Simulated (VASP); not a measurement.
Write the native input for VASP 6.6.1 that does the following.

| Quantity | Value |
| --- | --- |
| Task | single point |
| Functional | PBE |
| Potentials or basis | VASP PAW PBE potentials, release 64 (Al, Ga_d) |
| Cutoff | 500 eV |
| k mesh | 6 × 6 × 6 |
| Occupations | gaussian, width 0.1 eV |
| Spin | no spin polarisation |
| Dipole correction | no |
| Further INCAR settings | ALGO = Normal; EDIFF = 1e-06; NBANDS = 15 |

The structure of AlGa lies in POSCAR:

```
AlGa
1.0
    0.0000000000      2.6900438710      2.6900438710
    2.6900438710      0.0000000000      2.6900438710
    2.6900438710      2.6900438710      0.0000000000
Al Ga
1 1
Direct
    0.5000000000      0.5000000000      0.5000000000
    0.0000000000      0.0000000000      0.0000000000
```

The cell was generated, and may not be a known phase.

The input as run:

INCAR

```
  PREC = Accurate
  ENCUT = 500
  EDIFF = 1E-6
  ISMEAR = 0
  SIGMA = 0.1
  LREAL = False
  LASPH = True
  NELM = 120
  ALGO = Normal
  ISIF = 2
  LWAVE = False
  LCHARG = False
  GGA = PE
  NBANDS = 15
  GGA_COMPAT = False
```

KPOINTS

```
regular mesh
0
Gamma
  6 6 6
```

Potentials or basis: VASP PAW PBE potentials, release 64 (Al, Ga_d).

Run with:

```console
$ cat potpaw_PBE.64/Al/POTCAR potpaw_PBE.64/Ga_d/POTCAR > POTCAR
$ mpirun -np 1 vasp_std > vasp.out
```

Results of the run:

```yaml
Pressure: 0.0 GPa
Band_gap_on_the_k_mesh: zero (bands 8 and 9 overlap by 4.94 eV)
```

Run time: 8.3 s on 1 thread of Intel(R) Xeon(R) Processor (Emerald Rapids), on a shared host, peak memory 0.15 GiB.
